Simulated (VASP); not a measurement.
FePt, 6 atoms in the cell. The cell holds a slab with vacuum, 6 atoms: a = 2.687 Å, b = 2.687 Å, c = 26.293 Å, α = 90.00°, β = 90.00°, γ = 90.00°. 

```yaml
Program: VASP 6.6.1
Task: single point
Functional: PBEsol
Potentials_or_basis: VASP PAW PBE potentials, release 64 (Fe, Pt)
Cutoff: 520 eV
k_mesh: 11 × 11 × 1
Occupations: gaussian, width 0.1 eV
Spin: collinear spin, ferromagnetic start
Starting_moments: "[3.17, 3.17, 3.17, 0.41, 0.41, 0.41] μB"
Dipole_correction: yes
Further_INCAR_settings: ALGO = Normal; EDIFF = 1e-07; NBANDS = 40
```

Potentials or basis: VASP PAW PBE potentials, release 64 (Fe, Pt).

Command:

```console
$ cat potpaw_PBE.64/Fe/POTCAR potpaw_PBE.64/Pt/POTCAR > POTCAR
$ mpirun -np 1 vasp_std > vasp.out
```

Hardware: 1 thread of Intel(R) Xeon(R) Platinum 8488C (Sapphire Rapids), with other jobs on the host.

Estimate the wall time of this run.

It took 16 min on 1 thread of Intel(R) Xeon(R) Platinum 8488C (Sapphire Rapids) (shared host), peak memory 0.46 GiB. Counts: scf iterations 47, k points 21.
